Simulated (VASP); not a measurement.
# Ga16N16F (a cell with a defect) in VASP: notebook

The runs below take Ga16N16F (a cell with a defect) through single point, with PBE.

Program: VASP 6.6.1. These are calculated values, not measurements. Logs are shortened: lines on timing, memory, paths and dates and some standing lists are left out, and cuts for length are marked.

## (1) The cell of the first run

The cell holds a defect, 33 atoms: a = 6.437 Å, b = 6.437 Å, c = 10.487 Å, α = 90.00°, β = 90.00°, γ = 120.00°.

## (2) Single point, PBE

INCAR reads:

```
ALGO     = Normal         # electronic algorithm
EDIFF    = 1E-6           # SCF threshold, eV
ENCUT    = 520            # plane-wave cutoff, eV
GGA      = PE             # functional
GGA_COMPAT= False        
ISIF     = 2              # what is computed and relaxed
ISMEAR   = -1             # smearing method
LASPH    = True           # aspherical terms in the spheres
LCHARG   = True           # write CHGCAR
LELF     = True           # ELF
LREAL    = Auto         
LVHAR    = True         
LWAVE    = False          # write WAVECAR
NBANDS   = 170            # bands
NELECT   = 296.0        
NELM     = 120            # most SCF steps
PREC     = Accurate       # precision mode
SIGMA    = 0.01           # smearing width, eV
```

KPOINTS reads:

```
Automatic mesh
0
Gamma
  1 1 1
  0.25 0.25 0.25
```

POSCAR reads:

```
Ga16N16F
1.0
    6.4372426901      0.0000000029      0.0000000000
   -3.2186213475      5.5748156985      0.0000000000
    0.0000000000      0.0000000000     10.4870679900
Ga N F
16 16 1
Direct
    0.3311538341      0.1654692911      0.2479886432
    0.1646948769      0.3337974349      0.5006193043
    0.3375063643      0.1674263243      0.7481447256
    0.1649493175      0.3318812822      1.0005455055
    0.3329854483      0.6673211487      0.2598313730
    0.1645848609      0.8355936946      0.5006206870
    0.3344736630      0.6658906500      0.7504304949
    0.1646717256      0.8358255184      0.9991940402
    0.8351339290      0.1651976223      0.2484978577
    0.6652122053      0.3351822697      0.4969000823
    0.8331640762      0.1672369387      0.7483746948
    0.6662026949      0.3343299092      0.9961199430
    0.8348746543      0.6691856481      0.2479903495
    0.6665125468      0.8358064680      0.5005528704
    0.8328853690      0.6629171863      0.7480668494
    0.6685765019      0.8353033290      1.0005910860
    0.3316087982      0.1676208398      0.4385990500
    0.1749220665      0.3491654084      0.1969799430
    0.3431709921      0.1725901644      0.9317491230
    0.1674678349      0.3324833591      0.6882173789
    0.3321742019      0.6682702184      0.4469306105
    0.1738668684      0.8268248166      0.1953610652
    0.3331559183      0.6675022766      0.9379269292
    0.1671747543      0.8330908224      0.6879919269
    0.8325773497      0.1682015488      0.4391790669
    0.6669730086      0.3334860741      0.1878154536
    0.8281903971      0.1719621973      0.9324331289
    0.6676388636      0.3328564949      0.6829256560
    0.8325502315      0.6688655808      0.4385248734
    0.6512359084      0.8253885351      0.1968730560
    0.8281883338      0.6573560339      0.9316768259
    0.6679889253      0.8332559813      0.6881272083
   -0.0007185788      0.0011398133      0.0750383553
```

Potentials or basis: VASP PAW PBE potentials, release 64 (Ga_d, N, F).

The run is started by

```
cat potpaw_PBE.64/Ga_d/POTCAR potpaw_PBE.64/N/POTCAR potpaw_PBE.64/F/POTCAR > POTCAR
mpirun -np 1 vasp_std > vasp.out
```

OUTCAR:

```text
EDIFF = 1E-6
   ENCUT = 520
   GGA = PE
   ISIF = 2
   ISMEAR = -1
   LASPH = True
   LREAL = Auto
   NELECT = 296.0
   NELM = 120
   PREC = Accurate

 ion  position               nearest neighbor table
   1  0.331  0.165  0.248-  22 1.97  18 1.97  26 1.98  17 2.00
   2  0.165  0.334  0.501-  21 1.95  25 1.96  20 1.97  17 1.97
   3  0.338  0.167  0.748-  19 1.93  28 1.96  24 1.97  20 1.97
   4  0.165  0.332  0.001-  23 1.98  33 2.00  27 2.01  19 2.02  18 2.06
   5  0.333  0.667  0.260-  18 1.89  30 1.89  22 1.90  21 1.96
   6  0.165  0.836  0.501-  21 1.95  17 1.96  29 1.96  24 1.97
   7  0.334  0.666  0.750-  23 1.97  20 1.97  32 1.97  24 1.98
   8  0.165  0.836  0.999-  23 1.98  31 2.01  19 2.01  33 2.01  22 2.06
   9  0.835  0.165  0.248-  18 1.97  30 1.97  26 1.98  25 2.00
  10  0.665  0.335  0.497-  28 1.95  17 1.96  29 1.96  25 1.96
  11  0.833  0.167  0.748-  27 1.93  32 1.97  20 1.97  28 1.97
  12  0.666  0.334  0.996-  19 1.92  31 1.92  27 1.93  26 2.01
  13  0.835  0.669  0.248-  22 1.97  30 1.97  26 1.97  29 2.00
  14  0.667  0.836  0.501-  21 1.95  25 1.96  29 1.97  32 1.97
  15  0.833  0.663  0.748-  31 1.93  28 1.96  24 1.97  32 1.97
  16  0.669  0.835  0.001-  23 1.98  33 2.00  27 2.01  31 2.02  30 2.06
  17  0.332  0.168  0.439-  10 1.96   6 1.96   2 1.97   1 2.00
  18  0.175  0.349  0.197-   5 1.89   1 1.97   9 1.97   4 2.06
  19  0.343  0.173  0.932-  12 1.92   3 1.93   8 2.01   4 2.02
  20  0.167  0.332  0.688-   2 1.97  11 1.97   7 1.97   3 1.97
  21  0.332  0.668  0.447-  14 1.95   2 1.95   6 1.95   5 1.96
  22  0.174  0.827  0.195-   5 1.90   1 1.97  13 1.97   8 2.06
[... 8 lines left out ...]
  31  0.828  0.657  0.932-  12 1.92  15 1.93   8 2.01  16 2.02
  32  0.668  0.833  0.688-  11 1.97  14 1.97   7 1.97  15 1.97
  33  0.999  0.001  0.075-  16 2.00   4 2.00   8 2.01

  LATTYP: Found a hexagonal cell.
 ALAT       =     6.4372426901
 C/A-ratio  =     1.6291242221

  Lattice vectors:

 A1 = (   6.4372426901,   0.0000000029,   0.0000000000)
 A2 = (  -3.2186213475,   5.5748156985,   0.0000000000)
 A3 = (   0.0000000000,   0.0000000000,  10.4870679900)

Analysis of symmetry for initial positions (statically):
=====================================================================
 Subroutine PRICEL returns:
 Original cell was already a primitive cell.

 Routine SETGRP: Setting up the symmetry group for a
 hexagonal supercell.

 Subroutine GETGRP returns: Found  1 space group operations
 (whereof  1 operations were pure point group operations)
 out of a pool of 24 trial point group operations.

The static configuration has the point symmetry C_1 .

Analysis of symmetry for dynamics (positions and initial velocities):
=====================================================================
 Subroutine PRICEL returns:
 Original cell was already a primitive cell.

 Routine SETGRP: Setting up the symmetry group for a
 hexagonal supercell.

 Subroutine GETGRP returns: Found  1 space group operations
 (whereof  1 operations were pure point group operations)
 out of a pool of 24 trial point group operations.

The dynamic configuration has the point symmetry C_1 .

 Subroutine INISYM returns: Found  1 space group operations
 (whereof  1 operations are pure point group operations),
 and found     1 'primitive' translations

----------------------------------------------------------------------------------------

                                     Primitive cell

  volume of cell :     376.3436

  direct lattice vectors                    reciprocal lattice vectors
     6.437242690  0.000000003  0.000000000     0.155346015  0.089689064  0.000000000
    -3.218621348  5.574815699  0.000000000    -0.000000000  0.179378127  0.000000000
     0.000000000  0.000000000 10.487067990     0.000000000  0.000000000  0.095355537

  length of vectors
     6.437242690  6.437242690 10.487067990     0.179378127  0.179378127  0.095355537

  position of ions in fractional coordinates (direct lattice)
     0.331153834  0.165469291  0.247988643
     0.164694877  0.333797435  0.500619304
     0.337506364  0.167426324  0.748144726
     0.164949318  0.331881282  0.000545505
     0.332985448  0.667321149  0.259831373
     0.164584861  0.835593695  0.500620687
[... 25 lines left out ...]
     0.667988925  0.833255981  0.688127208
     0.999281421  0.001139813  0.075038355

  ion indices of the primitive-cell ions
   primitive index   ion index
                 1           1
                 2           2
                 3           3
                 4           4
                 5           5
                 6           6
[... 25 lines left out ...]
                32          32
                33          33

----------------------------------------------------------------------------------------

 KPOINTS: Automatic mesh

Automatic generation of k-mesh.
 Grid dimensions read from file:
 generate k-points for:    1    1    1

 Generating k-lattice:

  Cartesian coordinates                     Fractional coordinates (reciprocal lattice)
     0.155346015  0.089689064  0.000000000     1.000000000  0.000000000  0.000000000
    -0.000000000  0.179378127  0.000000000    -0.000000000  1.000000000  0.000000000
     0.000000000  0.000000000  0.095355537     0.000000000  0.000000000  1.000000000

  Length of vectors
     0.179378127  0.179378127  0.095355537

  Shift w.r.t. Gamma in fractional coordinates (k-lattice)
     0.250000000  0.250000000  0.250000000

 Subroutine IBZKPT returns following result:
 ===========================================

 Found      6 irreducible k-points:

 Following reciprocal coordinates:
            Coordinates               Weight
  0.250000  0.250000  0.250000      2.000000
 -0.250000  0.500000  0.250000      2.000000
  0.500000  0.250000  0.250000      2.000000
 -0.250000 -0.250000  0.250000      2.000000
  0.250000  0.500000  0.250000      2.000000
  0.500000 -0.250000  0.250000      2.000000
   k-points           NKPTS =      6   k-points in BZ     NKDIM =      6   number of bands    NBANDS=    170
   number of dos      NEDOS =    301   number of ions     NIONS =     33
   total plane-waves  NPLWV = 184320
   dimension x,y,z NGX =    48 NGY =   48 NGZ =   80
   dimension x,y,z NGXF=    96 NGYF=   96 NGZF=  160
   ions per type =              16  16   1
   NGX,Y,Z   is equivalent  to a cutoff of  12.40, 12.40, 12.68 a.u.
   NGXF,Y,Z  is equivalent  to a cutoff of  24.79, 24.79, 25.36 a.u.
 SYSTEM =  unknown system
   PREC   = accura    normal or accurate (medium, high low for compatibility)
   ISTART =      0    job   : 0-new  1-cont  2-samecut
   ICHARG =      2    charge: 1-file 2-atom 10-const
   ISPIN  =      1    spin polarized calculation?
   LNONCOLLINEAR =      F non collinear calculations
   LSORBIT =      F    spin-orbit coupling
   LASPH  =      T    aspherical Exc in radial PAW
   ENCUT  =  520.0 eV  38.22 Ry    6.18 a.u.  11.97 11.97 19.50*2*pi/ulx,y,z
   NELM   =    120;   NELMIN=  2; NELMDL= -5     # of ELM steps
   EDIFF  = 0.1E-05   stopping-criterion for ELM
   LREAL  =      T    real-space projection
   EDIFFG = 0.1E-04   stopping-criterion for IOM
   NSW    =      0    number of steps for IOM
   IBRION =     -1    ionic relax: 0-MD 1-quasi-New 2-CG
   NFREE  =      0    steps in history (QN), initial steepest desc. (CG)
   ISIF   =      2    stress and relaxation
   ISYM   =      2    0-nonsym 1-usesym 2-fastsym
   POTIM  = 0.5000    time-step for ionic-motion
   TEBEG  =    0.0;   TEEND  =   0.0 temperature during run
   PSTRESS=    0.0 pullay stress
   NELECT =     296.0000    total number of electrons
   NUPDOWN=      -1.0000    fix difference up-down
   EMIN   =  10.00;   EMAX   =-10.00  energy-range for DOS
   EFERMI =   0.00;   METHOD = LEGACY
   ISMEAR =    -1;   SIGMA  =   0.01  broadening in eV -4-tet -1-fermi 0-gaus
   EFERMI_NEDOS =   21; number of points for ismear=-14 and -15
   IALGO  =     38    algorithm
   IMIX   =      4    mixing-type and parameters
     AMIX     =   0.40;   BMIX     =  1.00
     AMIX_MAG =   1.60;   BMIX_MAG =  1.00
  volume/ion in A,a.u.               =      11.40        76.96
  Fermi-wavevector in a.u.,A,eV,Ry     =   1.511160  2.855679 31.070344  2.283606
  Thomas-Fermi vector in A             =   2.621254
   LORBIT       =      0    0 simple, 1 ext, 2 COOP (PROOUT), +10 PAW based schemes
   GGA     = PE    functional components
   LHFCALC =     F    Hartree Fock is set to
   AEXX    =    0.0000 exact exchange contribution
   IVDW    =     0    specifies the selected vdW correction
   LEPSILON=     F    determine dielectric tensor
   LRPA    =     F    only Hartree local field effects (RPA)
 non-spin polarized calculation
  energy-cutoff  :      520.00
  volume of cell :      376.34
 maximum number of plane-waves:     10144
   NGX = 23   NGY = 23   NGZ = 39

 number of electron     295.9999932 magnetization

 Free energy of the ion-electron system (eV)
  ---------------------------------------------------
  ext. energy  EPLUGINS =         0.00000000
  ---------------------------------------------------
  free energy    TOTEN  =      -193.78267510 eV

  energy without entropy =     -193.78267510  energy(sigma->0) =     -193.78267510

 E-fermi :   5.0878     XC(G=0): -11.6789

 val. band max:        4.7965479400   @ k =  -0.2500  -0.2500   0.2500
 cond. band min:       9.1257563382   @ k =   0.2500   0.5000   0.2500
 fundamental gap:      4.3292083982
 Fermi energy:         5.0878070669

 k-point     1 :       0.2500    0.2500    0.2500
  band No.  band energies     occupation
      1     -18.1876      2.00000
      2     -10.3247      2.00000
      3     -10.0797      2.00000
      4     -10.0483      2.00000
      5     -10.0223      2.00000
      6      -9.8938      2.00000
[... 152 lines left out ...]
    159      11.1262      0.00000
    160      11.1720      0.00000
[... 813 lines left out ...]
    159      11.1179      0.00000
    160      11.1755      0.00000
 [bands above 160 left out]

------------------------ aborting loop because EDIFF is reached ----------------------------------------

  FORCE on cell =-STRESS in cart. coord.  units (eV):
  Direction    XX          YY          ZZ          XY          YZ          ZX
  --------------------------------------------------------------------------------------
  -------------------------------------------------------------------------------------
  Total       16.3379137     16.4724133     23.5709376      0.1157565     -0.0349250      0.1165154
  in kB       69.5540940     70.1266886    100.3466689      0.4928010     -0.1486834      0.4960317
  external PRESSURE =      80.0091505 kB  Pullay stress =       0.0000000 kB

 VOLUME and BASIS-vectors are now :
 -----------------------------------------------------------------------------
  energy-cutoff  :      520.00
  volume of cell :      376.34
      direct lattice vectors                 reciprocal lattice vectors
     6.437242690  0.000000003  0.000000000     0.155346015  0.089689064  0.000000000
    -3.218621348  5.574815699  0.000000000    -0.000000000  0.179378127  0.000000000
     0.000000000  0.000000000 10.487067990     0.000000000  0.000000000  0.095355537

 POSITION                                       TOTAL-FORCE (eV/Angst)
 -----------------------------------------------------------------------------------
      1.59913      0.92246      2.60067        -0.042348      0.029112      0.004521
     -0.01419      1.86086      5.25003         0.067638     -0.018748      0.007700
      1.63373      0.93337      7.84584        -0.050339      0.030559     -0.005969
     -0.00638      1.85018      0.00572         0.025469      0.036471     -0.045603
     -0.00435      3.72019      2.72487        -0.056386      0.042953     -0.018569
     -1.62999      4.65828      5.25004         0.054788     -0.028586     -0.002083
[... 25 lines left out ...]
      1.61807      4.64525      7.21644         0.004713     -0.011599     -0.017367
      6.42895      0.00635      0.78693         0.027179     -0.011181      0.075867
 -----------------------------------------------------------------------------------
    total drift:                               -0.002311      0.002572     -0.017601

  FREE ENERGIE OF THE ION-ELECTRON SYSTEM (eV)
  ---------------------------------------------------
  free  energy   TOTEN  =      -193.7826750955 eV

  energy  without entropy=     -193.7826750955  energy(sigma->0) =     -193.78267510
```

Run time: 16 min. Hardware: 1 thread of AMD EPYC 7R13 (Zen 3), shared host; peak memory 0.54 GiB.

Results:

```
Free energy   : -193.7827 eV
Largest force : 0.164 eV/Å
```

Forces in eV/Å, atoms in the order of the input:
```
Ga  -0.042  0.029  0.005
Ga   0.068 -0.019  0.008
Ga  -0.050  0.031 -0.006
Ga   0.025  0.036 -0.046
Ga  -0.056  0.043 -0.019
Ga   0.055 -0.029 -0.002
Ga  -0.043  0.032  0.010
Ga   0.081 -0.038  0.029
Ga  -0.032  0.019 -0.022
Ga   0.051 -0.027  0.005
Ga  -0.056  0.042  0.046
Ga   0.071 -0.044 -0.019
Ga  -0.036  0.032 -0.002
Ga   0.054 -0.036  0.010
Ga  -0.054  0.035 -0.002
Ga  -0.017 -0.036 -0.051
N   -0.004  0.013  0.021
N   -0.034 -0.047 -0.046
N   -0.027  0.001  0.029
N   -0.010 -0.007 -0.025
N   -0.012 -0.001 -0.005
N    0.099 -0.075  0.106
N    0.002 -0.012 -0.014
N    0.000  0.006  0.025
N    0.003 -0.019 -0.047
N    0.015 -0.010  0.008
N   -0.063  0.046 -0.090
N   -0.002 -0.003 -0.005
N    0.002 -0.010  0.031
N    0.013  0.051 -0.026
N   -0.030  0.017  0.034
N    0.005 -0.012 -0.017
F    0.027 -0.011  0.076
```

Caveat: the k points lie up to 0.56 Å⁻¹ apart; the cell carries a net charge on a neutralising background, which shifts energy and pressure; the cell is charged against a uniform background, so pressure and absolute levels hang on convention.

## (3) Single point, PBE

INCAR reads:

```
ALGO = Normal
EDIFF = 1E-6
ENCUT = 520
GGA = PE
GGA_COMPAT = F
ISIF = 2
ISMEAR = -1
LASPH = T
LCHARG = F
LREAL = Auto
LWAVE = F
NBANDS = 170
NELECT = 296.0
NELM = 120
PREC = Accurate
SIGMA = 0.01
```

KPOINTS is that of step 2.

POSCAR reads:

```
Ga16N16F
1.0
    6.4372426900      0.0000000000      0.0000000000
   -3.2186213500      5.5748157000      0.0000000000
    0.0000000000      0.0000000000     10.4870679900
Ga N F
16 16 1
Direct
    0.3335254655      0.1647377788      0.2503638794
    0.1670324166      0.3375477846      0.4979595048
    0.3313679552      0.1649799068      0.7503679893
    0.1651098683      0.3313086292      0.9977408325
    0.3348668687      0.6652863075      0.2466757530
    0.1668588460      0.8332299509      0.4981576991
    0.3338722428      0.6662309772      0.7458502222
    0.1648875771      0.8352802742      0.9982649067
    0.8352671597      0.1645904195      0.2503880919
    0.6654974980      0.3345761911      0.5001735638
    0.8353265171      0.1647943019      0.7489611847
    0.6669177825      0.3331964711      1.0095634265
    0.8354279391      0.6665063456      0.2502870731
    0.6625288018      0.8329534450      0.4978591942
    0.8349049694      0.6687736533      0.7504015420
    0.6689102362      0.8351310030      0.9976526505
    0.3320354471      0.1674875275      0.4379789901
    0.1672984278      0.3316300897      0.1883287709
    0.3487445183      0.1749679196      0.9467116501
    0.1721886589      0.3432118380      0.6815679464
    0.3324593546      0.6676698724      0.4327016779
    0.1678607675      0.8326080741      0.1889254065
    0.3331615281      0.6671121005      0.9375951783
    0.1715888631      0.8282847814      0.6821961184
    0.8326896864      0.1672290381      0.4377724720
    0.6679663254      0.3321534220      0.1967137818
    0.8265423414      0.1740436613      0.9450375599
    0.6670698162      0.3332803708      0.6876679654
    0.8328941843      0.6680965616      0.4378692700
    0.6685438896      0.8325862184      0.1882390677
    0.8250939737      0.6513914125      0.9466454693
    0.6569598416      0.8283125000      0.6814696747
    0.0006862292     -0.0006750409     -0.1752065939
```

Potentials or basis: VASP PAW PBE potentials, release 64 (Ga_d, N, F).

The run is started by

```
cat potpaw_PBE.64/Ga_d/POTCAR potpaw_PBE.64/N/POTCAR potpaw_PBE.64/F/POTCAR > POTCAR
mpirun -np 1 vasp_std > vasp.out
```

It took 17 min on 1 thread of AMD EPYC 7R13 (Zen 3), shared host; peak memory 0.55 GiB.

Results (log left out):

| Property | Result |
| --- | --- |
| Free energy | -193.7824 eV |
| Largest force | 0.185 eV/Å |

Forces on the atoms (eV/Å):
```
Ga  -0.059  0.047  0.011
Ga   0.051 -0.030 -0.009
Ga   0.031  0.045 -0.055
Ga   0.049 -0.022  0.007
Ga  -0.047  0.027  0.000
Ga   0.062 -0.029  0.040
Ga  -0.070  0.045 -0.011
Ga   0.034 -0.023 -0.018
Ga  -0.048  0.032 -0.001
Ga   0.049 -0.023  0.013
Ga  -0.071  0.054  0.025
Ga   0.077 -0.040 -0.016
Ga  -0.056  0.035  0.011
Ga   0.058 -0.030 -0.005
Ga  -0.017 -0.046 -0.061
Ga   0.045 -0.022  0.011
N    0.004 -0.009 -0.026
N    0.013  0.006  0.025
N   -0.022 -0.045 -0.041
N    0.009 -0.022  0.023
N   -0.001 -0.003 -0.003
N   -0.018 -0.007 -0.046
N   -0.017  0.008  0.000
N    0.068 -0.033 -0.087
N    0.007  0.004  0.024
N    0.002 -0.007 -0.015
N   -0.131  0.056  0.117
N   -0.014 -0.003 -0.008
N   -0.013 -0.004 -0.016
N   -0.012 -0.002  0.032
N    0.034  0.038 -0.027
N    0.026 -0.020  0.031
F   -0.023  0.021  0.078
```

Levels at points of the mesh, in eV from the Fermi level:
```
           k point  band 145  band 146  band 147  band 148  band 149  band 150  band 151  band 152
(0.25, 0.25, 0.25)     -0.61     -0.58     -0.46     -0.28      4.05      4.80      4.92      5.05
```

Caveat: the k points lie up to 0.56 Å⁻¹ apart; the cell carries a net charge on a neutralising background, which shifts energy and pressure; the cell is charged against a uniform background, so pressure and absolute levels hang on convention.

[end of part 1 of 3]
